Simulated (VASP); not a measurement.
A run of VASP 6.6.1 is set up as follows.

Contents of INCAR:

```
SYSTEM = Ba
PREC = Accurate ; ENCUT = 520
EDIFF = 1E-6 ; ISMEAR = -1
SIGMA = 0.05 ; LREAL = .False.
LASPH = .True. ; NELM = 60
ALGO = Normal ; ISIF = 2
LWAVE = .False. ; LCHARG = .False.
GGA = PE ; NBANDS = 11
```

File KPOINTS:

```
regular mesh
0
Gamma
  13 13 13
  0 0 0
```

File POSCAR:

```
Ba
1.0
    4.0147631454      0.0000000000      0.0000000000
    0.0000000000      4.0147631454      0.0000000000
    0.0000000000      0.0000000000      4.0147631454
Ba
1
Direct
    0.0000000000      0.0000000000      0.0000000000
```

Potentials or basis: VASP PAW PBE potentials, release 64 (Ba_sv).

Launch:

```console
$ cat potpaw_PBE.64/Ba_sv/POTCAR > POTCAR
$ mpirun -np 1 vasp_std > vasp.out
```

**Question.** What does it give for the pressure?

**Answer.** -0.2 GPa.

Timing: the PBE single point behind this took 62 s of wall time on one MPI rank of Intel Xeon 8259CL. The host was shared with other jobs.
